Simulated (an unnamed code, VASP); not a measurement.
Two plane-wave programs on FePb

The input INCAR:

```
SYSTEM = FePb
  PREC = Accurate
  ENCUT = 600
  EDIFF = 1E-6
  ISMEAR = 0
  SIGMA = 0.1
  LREAL = .False.
  LASPH = .True.
  NELM = 150
  ALGO = Normal
  ISIF = 3
  LWAVE = .False.
  LCHARG = .False.
  ISPIN = 2
  MAGMOM = 3 0
  LORBIT = 11
  LMAXMIX = 4
  GGA = PE
  IBRION = 2
  NSW = 80
  EDIFFG = -0.01
```

File KPOINTS:

```
Automatic mesh
0
Gamma
  12 12 12
  0 0 0
```

File POSCAR:

```
FePb
1.0
    3.3986417989      0.0000000000      0.0000000000
    0.0000000000      3.3986417989      0.0000000000
    0.0000000000      0.0000000000      3.3986417989
Fe Pb
1 1
Direct
    0.0000000000      0.0000000000      0.0000000000
    0.5000000000      0.5000000000      0.5000000000
```

Input for the unnamed code:

```yaml
crystal:
  lattice:
    - [3.3986417989, 0.0, 0.0]
    - [0.0, 3.3986417989, 0.0]
    - [0.0, 0.0, 3.3986417989]
  atoms:
    - { symbol: Fe, position: [0.0, 0.0, 0.0], spin: 3.0 }
    - { symbol: Pb, position: [0.5, 0.5, 0.5] }
basis:
  ecutwfc: 420
kpoints:
  mp_grid: { grid: [12, 12, 12] }
hamiltonian:
  xc: pbe
scf:
  occupations: { method: gaussian, width: 0.1 }
  lower_state_search: "off"
output:
  forces: true
  stress: true
  eigenvalues: true
  populations: true
magnetization:
  spin_polarized: true
relax:
  adjacent_minimum: "off"
  f_tol: 0.01
  max_steps: 60
  cell: { stress_tol: 0.05 }
```

Alike in both runs: task relaxation of cell and atoms; functional PBE; k mesh 12 × 12 × 12; occupations gaussian, width 0.1 eV; collinear spin.

|  | VASP | unnamed code |
| --- | --- | --- |
| version | VASP 6.6.1 | unnamed code |
| potentials or method | VASP PAW PBE potentials, release 64 (Fe, Pb_d) | scalar-relativistic, plane waves, PAW |
| plane-wave cutoff (eV) | 600 | 420 |
| valence electrons in the cell | 22 | 30 |

|  | VASP | unnamed code | unnamed code less VASP |
| --- | --- | --- | --- |
| gap on the k mesh at the Fermi level, each at its own relaxed structure (eV) | none | none | - |
| net moment per atom (μB) | 1.28 | 1.29 | +0.007 |
| size of the moment on the site where the two differ most (μB) | 2.66 | 2.72 | +0.052 |
| relaxed volume (Å³/atom) | 19.58 | 19.63 | +0.046 |
| relaxed length of the cell vector where the two differ most in proportion (Å) | 3.396 | 3.399 | +0.0026 |

Site moments also hang on the region over which each program counts them. A gap of «none» marks a metal or a gap that the smearing closes. VASP's potentials hold 22 valence electrons a cell and the unnamed code's 30, so a difference there can come from the potentials and not from the codes.

Neither program's run includes spin-orbit coupling.

Run times:

|  | unnamed code | VASP |
| --- | --- | --- |
| wall time | 14 s | not given |
| run on | 1 thread | 1 core |
| processor | Intel Xeon 6975P-C (Granite Rapids) | Intel Xeon Platinum 8259CL (Skylake/Cascade Lake) |
| launch command | `dft run input.yaml --threads 1 --pin off --max-ram 2560MiB --backend cpu --events-out ev --progress --plain --runs-dir out` | `mpirun -np 1 vasp_std > vasp.out` |

Each run was timed once on a host shared with other jobs, which can slow it. The unnamed code's time covers its whole relaxation, of 2 steps. The unnamed code was a development build. These times show the scale of the cost.
